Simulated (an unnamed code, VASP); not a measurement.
**Two plane-wave programs on Cu3O2**

```
Cu O
1.0
    -2.07400    2.07400    3.37705
     2.07400   -2.07400    3.37705
     2.07400    2.07400   -3.37705
Cu O
3 2
Direct
  0.25000 0.75000 0.50000
  0.75000 0.25000 0.50000
  0.00000 0.00000 0.00000
  0.00000 0.50000 0.50000
  0.50000 0.00000 0.50000
```

Alike in both runs: task single point; functional PBE; k mesh 14 × 14 × 14; occupations gaussian, width 0.15 eV; no spin polarisation.

|  | VASP | unnamed code |
| --- | --- | --- |
| version | VASP 6.6.1 | unnamed code |
| potentials or method | VASP PAW PBE potentials, release 64 (Cu, O) | scalar-relativistic, plane waves, PAW |
| plane-wave cutoff (eV) | 520 | 520 |
| valence electrons in the cell | 45 | 69 |

```tsv
	VASP	unnamed code	unnamed code less VASP
gap on the k mesh at the Fermi level (eV)	none	none	-
pressure (GPa)	22.1	20.9	-1.14
traceless stress, the component that is largest in VASP (GPa)	36.59	34.91	-1.688
```

A gap of «none» marks a metal or a gap that the smearing closes. VASP's potentials hold 45 valence electrons a cell and the unnamed code's 69, so a difference there can come from the potentials and not from the codes.

Run times:

- unnamed code: 15 s of wall time on 4 threads of an Arm Neoverse V2, started by `dft run input.yaml --threads 4 --pin off --max-ram 8192MiB --backend cpu --events-out ev --progress --plain --runs-dir out`.

Each time is that of a single run on a shared host, so it is rough. A run may also have computed things that aren't shown. The unnamed code was a development build. These times show the scale of the cost.
